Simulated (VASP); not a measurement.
# ZnSe (F-43m) in VASP: single point with LDA

Aim: the single point of ZnSe with LDA.

Program: VASP 6.6.1. These are calculated values, not measurements. Logs are shortened: lines on timing, memory, paths and dates and some standing lists are left out, and cuts for length are marked.

## Step 1: The cell of the first run

The structure is cubic, space group F-43m (No. 216). The conventional cell has a = 5.567 Å, b = 5.567 Å, c = 5.567 Å, α = 90.00°, β = 90.00°, γ = 90.00°. Within 3.2 Å of Zn (site symmetry -43m) lie 4 Se at 2.41 Å. Se (site symmetry -43m) has 4 Zn at 2.41 Å within 3.2 Å.

## Step 2: Single point, LDA

File INCAR:

```
SYSTEM = ZnSe
  PREC = Accurate
  ENCUT = 500
  EDIFF = 1E-6
  ISMEAR = 0
  SIGMA = 0.02
  LREAL = .FALSE.
  LASPH = .TRUE.
  NELM = 120
  ALGO = Normal
  ISIF = 2
  LWAVE = .FALSE.
  LCHARG = .TRUE.
  GGA = CA
  LELF = .TRUE.
  LVHAR = .TRUE.
  NBANDS = 16
  GGA_COMPAT = .FALSE.
```

File KPOINTS:

```
Automatic mesh
0
G
  8 8 8
  0 0 0
```

File POSCAR:

```
ZnSe
1.0
    0.0000000000      2.7836602985      2.7836602985
    2.7836602985      0.0000000000      2.7836602985
    2.7836602985      2.7836602985      0.0000000000
Zn Se
1 1
Direct
    0.0000000000      0.0000000000      0.0000000000
    0.2500000000      0.2500000000      0.2500000000
```

Potentials or basis: VASP PAW LDA potentials, release 64 (Zn, Se).

The run is started by

```bash
$ cat potpaw_LDA.64/Zn/POTCAR potpaw_LDA.64/Se/POTCAR > POTCAR
$ mpirun -np 1 vasp_std > vasp.out
```

OUTCAR:

```text
SYSTEM = ZnSe
   PREC = Accurate
   ENCUT = 500
   EDIFF = 1E-6
   ISMEAR = 0
   LREAL = .FALSE.
   LASPH = .TRUE.
   NELM = 120
   ISIF = 2
   GGA = CA

 ion  position               nearest neighbor table
   1  0.000  0.000  0.000-   2 2.41   2 2.41   2 2.41   2 2.41
   2  0.250  0.250  0.250-   1 2.41   1 2.41   1 2.41   1 2.41

  LATTYP: Found a face centered cubic cell.
 ALAT       =     5.5673205970

  Lattice vectors:

 A1 = (   0.0000000000,   2.7836602985,   2.7836602985)
 A2 = (   2.7836602985,   0.0000000000,   2.7836602985)
 A3 = (   2.7836602985,   2.7836602985,   0.0000000000)

Analysis of symmetry for initial positions (statically):
=====================================================================
 Subroutine PRICEL returns:
 Original cell was already a primitive cell.

 Routine SETGRP: Setting up the symmetry group for a
 face centered cubic supercell.

 Subroutine GETGRP returns: Found 24 space group operations
 (whereof 24 operations were pure point group operations)
 out of a pool of 48 trial point group operations.

The static configuration has the point symmetry T_d .

Analysis of symmetry for dynamics (positions and initial velocities):
=====================================================================
 Subroutine PRICEL returns:
 Original cell was already a primitive cell.

 Routine SETGRP: Setting up the symmetry group for a
 face centered cubic supercell.

 Subroutine GETGRP returns: Found 24 space group operations
 (whereof 24 operations were pure point group operations)
 out of a pool of 48 trial point group operations.

The dynamic configuration has the point symmetry T_d .

 Subroutine INISYM returns: Found 24 space group operations
 (whereof 24 operations are pure point group operations),
 and found     1 'primitive' translations

----------------------------------------------------------------------------------------

                                     Primitive cell

  volume of cell :      43.1399

  direct lattice vectors                    reciprocal lattice vectors
     0.000000000  2.783660299  2.783660299    -0.179619618  0.179619618  0.179619618
     2.783660299  0.000000000  2.783660299     0.179619618 -0.179619618  0.179619618
     2.783660299  2.783660299  0.000000000     0.179619618  0.179619618 -0.179619618

  length of vectors
     3.936690147  3.936690147  3.936690147     0.311110305  0.311110305  0.311110305

  position of ions in fractional coordinates (direct lattice)
     0.000000000  0.000000000  0.000000000
     0.250000000  0.250000000  0.250000000

  ion indices of the primitive-cell ions
   primitive index   ion index
                 1           1
                 2           2

----------------------------------------------------------------------------------------

 KPOINTS: Automatic mesh

Automatic generation of k-mesh.
 Grid dimensions read from file:
 generate k-points for:    8    8    8

 Generating k-lattice:

  Cartesian coordinates                     Fractional coordinates (reciprocal lattice)
    -0.022452452  0.022452452  0.022452452     0.125000000  0.000000000  0.000000000
     0.022452452 -0.022452452  0.022452452     0.000000000  0.125000000  0.000000000
     0.022452452  0.022452452 -0.022452452     0.000000000  0.000000000  0.125000000

  Length of vectors
     0.038888788  0.038888788  0.038888788

  Shift w.r.t. Gamma in fractional coordinates (k-lattice)
     0.000000000  0.000000000  0.000000000

 Subroutine IBZKPT returns following result:
 ===========================================

 Found     29 irreducible k-points:

 Following reciprocal coordinates:
            Coordinates               Weight
  0.000000  0.000000  0.000000      1.000000
  0.125000  0.000000  0.000000      8.000000
  0.250000  0.000000  0.000000      8.000000
  0.375000  0.000000  0.000000      8.000000
  0.500000  0.000000  0.000000      4.000000
  0.125000  0.125000  0.000000      6.000000
[... 16 lines left out ...]
  0.500000  0.250000  0.125000     48.000000
 -0.375000  0.250000  0.125000     24.000000
 [... further k-points ...]
   k-points           NKPTS =     29   k-points in BZ     NKDIM =     29   number of bands    NBANDS=     16
   number of dos      NEDOS =    301   number of ions     NIONS =      2
   total plane-waves  NPLWV =  27000
   dimension x,y,z NGX =    30 NGY =   30 NGZ =   30
   dimension x,y,z NGXF=    60 NGYF=   60 NGZF=   60
   ions per type =               1   1
   NGX,Y,Z   is equivalent  to a cutoff of  12.67, 12.67, 12.67 a.u.
   NGXF,Y,Z  is equivalent  to a cutoff of  25.34, 25.34, 25.34 a.u.
 SYSTEM =  ZnSe
   PREC   = accura    normal or accurate (medium, high low for compatibility)
   ISTART =      0    job   : 0-new  1-cont  2-samecut
   ICHARG =      2    charge: 1-file 2-atom 10-const
   ISPIN  =      1    spin polarized calculation?
   LNONCOLLINEAR =      F non collinear calculations
   LSORBIT =      F    spin-orbit coupling
   LASPH  =      T    aspherical Exc in radial PAW
   ENCUT  =  500.0 eV  36.75 Ry    6.06 a.u.   7.18  7.18  7.18*2*pi/ulx,y,z
   NELM   =    120;   NELMIN=  2; NELMDL= -5     # of ELM steps
   EDIFF  = 0.1E-05   stopping-criterion for ELM
   LREAL  =      F    real-space projection
   EDIFFG = 0.1E-04   stopping-criterion for IOM
   NSW    =      0    number of steps for IOM
   IBRION =     -1    ionic relax: 0-MD 1-quasi-New 2-CG
   NFREE  =      0    steps in history (QN), initial steepest desc. (CG)
   ISIF   =      2    stress and relaxation
   ISYM   =      2    0-nonsym 1-usesym 2-fastsym
   POTIM  = 0.5000    time-step for ionic-motion
   TEBEG  =    0.0;   TEEND  =   0.0 temperature during run
   PSTRESS=    0.0 pullay stress
   NELECT =      18.0000    total number of electrons
   NUPDOWN=      -1.0000    fix difference up-down
   EMIN   =  10.00;   EMAX   =-10.00  energy-range for DOS
   EFERMI =   0.00;   METHOD = LEGACY
   ISMEAR =     0;   SIGMA  =   0.02  broadening in eV -4-tet -1-fermi 0-gaus
   EFERMI_NEDOS =   21; number of points for ismear=-14 and -15
   IALGO  =     38    algorithm
   IMIX   =      4    mixing-type and parameters
     AMIX     =   0.40;   BMIX     =  1.00
     AMIX_MAG =   1.60;   BMIX_MAG =  1.00
  volume/ion in A,a.u.               =      21.57       145.56
  Fermi-wavevector in a.u.,A,eV,Ry     =   1.223318  2.311736 20.361219  1.496507
  Thomas-Fermi vector in A             =   2.358433
   LORBIT       =      0    0 simple, 1 ext, 2 COOP (PROOUT), +10 PAW based schemes
   GGA     = CA    functional components
   LHFCALC =     F    Hartree Fock is set to
   AEXX    =    0.0000 exact exchange contribution
   IVDW    =     0    specifies the selected vdW correction
   LEPSILON=     F    determine dielectric tensor
   LRPA    =     F    only Hartree local field effects (RPA)
 non-spin polarized calculation
 Gauss-broadening in eV      SIGMA  =   0.02
  energy-cutoff  :      500.00
  volume of cell :       43.14
 maximum number of plane-waves:      1108
 NGX is ok and might be reduce to    30

 number of electron      17.9999987 magnetization

 Free energy of the ion-electron system (eV)
  ---------------------------------------------------
  ext. energy  EPLUGINS =         0.00000000
  ---------------------------------------------------
  free energy    TOTEN  =        -7.37165680 eV

  energy without entropy =       -7.37165680  energy(sigma->0) =       -7.37165680

 E-fermi :   2.1093     XC(G=0):  -9.9385

 val. band max:        1.9930537909   @ k =   0.0000   0.0000   0.0000
 cond. band min:       3.2832719572   @ k =   0.0000   0.0000   0.0000
 fundamental gap:      1.2902181663
 Fermi energy:         2.1093475293

 k-point     1 :       0.0000    0.0000    0.0000
  band No.  band energies     occupation
      1     -11.6545      2.00000
      2      -4.8932      2.00000
      3      -4.8932      2.00000
      4      -4.8932      2.00000
      5      -4.4845      2.00000
      6      -4.4845      2.00000
[... 8 lines left out ...]
     15      13.5841      0.00000
     16      13.5841      0.00000

 k-point     2 :       0.1250    0.0000    0.0000
  band No.  band energies     occupation
      1     -11.5425      2.00000
      2      -4.8894      2.00000
      3      -4.8757      2.00000
      4      -4.8757      2.00000
      5      -4.4863      2.00000
      6      -4.4863      2.00000
[... 8 lines left out ...]
     15      12.6948      0.00000
     16      12.7399      0.00000

 k-point     3 :       0.2500    0.0000    0.0000
  band No.  band energies     occupation
      1     -11.2498      2.00000
      2      -4.8390      2.00000
      3      -4.8372      2.00000
      4      -4.8372      2.00000
      5      -4.4848      2.00000
      6      -4.4848      2.00000
[... 8 lines left out ...]
     15      12.4434      0.00000
     16      12.5644      0.00000

 k-point     4 :       0.3750    0.0000    0.0000
  band No.  band energies     occupation
      1     -10.9174      2.00000
      2      -4.8068      2.00000
      3      -4.8068      2.00000
      4      -4.6342      2.00000
      5      -4.4727      2.00000
      6      -4.4727      2.00000
[... 8 lines left out ...]
     15      13.6273      0.00000
     16      13.6273      0.00000
[... 324 lines left out ...]
 k-point    22 :       0.3750    0.2500    0.1250
  band No.  band energies     occupation
      1     -11.0198      2.00000
      2      -4.8601      2.00000
      3      -4.7820      2.00000
      4      -4.7555      2.00000
      5      -4.5023      2.00000
      6      -4.4565      2.00000
[... 8 lines left out ...]
     15      14.3656      0.00000
     16      15.5446      0.00000

 k-point    23 :       0.5000    0.2500    0.1250
  band No.  band energies     occupation
      1     -10.7411      2.00000
      2      -4.7942      2.00000
      3      -4.7559      2.00000
      4      -4.6222      2.00000
      5      -4.4719      2.00000
      6      -4.4153      2.00000
[... 8 lines left out ...]
     15      14.6839      0.00000
     16      15.7703      0.00000

 k-point    24 :      -0.3750    0.2500    0.1250
  band No.  band energies     occupation
      1     -10.6162      2.00000
      2      -4.7842      2.00000
      3      -4.7390      2.00000
      4      -4.5255      2.00000
      5      -4.4774      2.00000
      6      -4.2454      2.00000
[... 8 lines left out ...]
     15      14.7919      0.00000
     16      15.6729      0.00000

 [... further k-points ...]

------------------------ aborting loop because EDIFF is reached ----------------------------------------

  FORCE on cell =-STRESS in cart. coord.  units (eV):
  Direction    XX          YY          ZZ          XY          YZ          ZX
  --------------------------------------------------------------------------------------
  -------------------------------------------------------------------------------------
  Total        0.1001212      0.1001212      0.1001212      0.0000000      0.0000000     -0.0000000
  in kB        3.7184161      3.7184161      3.7184161      0.0000000      0.0000000     -0.0000000
  external PRESSURE =       3.7184161 kB  Pullay stress =       0.0000000 kB

 VOLUME and BASIS-vectors are now :
 -----------------------------------------------------------------------------
  energy-cutoff  :      500.00
  volume of cell :       43.14
      direct lattice vectors                 reciprocal lattice vectors
     0.000000000  2.783660299  2.783660299    -0.179619618  0.179619618  0.179619618
     2.783660299  0.000000000  2.783660299     0.179619618 -0.179619618  0.179619618
     2.783660299  2.783660299  0.000000000     0.179619618  0.179619618 -0.179619618

 POSITION                                       TOTAL-FORCE (eV/Angst)
 -----------------------------------------------------------------------------------
      0.00000      0.00000      0.00000         0.000000      0.000000      0.000000
      1.39183      1.39183      1.39183        -0.000000     -0.000000     -0.000000
 -----------------------------------------------------------------------------------
    total drift:                               -0.000000     -0.000000      0.000000

  FREE ENERGIE OF THE ION-ELECTRON SYSTEM (eV)
  ---------------------------------------------------
  free  energy   TOTEN  =        -7.3716568023 eV

  energy  without entropy=       -7.3716568023  energy(sigma->0) =       -7.37165680
```

It took 43 s on 1 thread of Intel Xeon 8481C, shared host; peak memory 0.15 GiB.

What came out:

* Free energy: -7.3717 eV
* Pressure: 0.4 GPa
* Band gap on the k mesh: 1.29 eV

Levels at points of the mesh, in eV from the valence-band top:
| k point | band 5 | band 6 | band 7 | band 8 | band 9 | band 10 | band 11 | band 12 | band 13 | band 14 |
| --- | --- | --- | --- | --- | --- | --- | --- | --- | --- | --- |
| (0.00, 0.00, 0.00) | -6.48 | -6.48 | 0.00 | 0.00 | 0.00 | 1.29 | 5.68 | 5.68 | 5.68 | 9.86 |
| (0.50, 0.00, 0.00) | -6.46 | -6.30 | -5.64 | -0.96 | -0.96 | 2.47 | 6.27 | 6.27 | 8.49 | 11.01 |
| (0.50, 0.50, 0.00) | -6.42 | -6.28 | -5.07 | -2.40 | -2.40 | 2.69 | 3.31 | 10.93 | 11.46 | 11.46 |
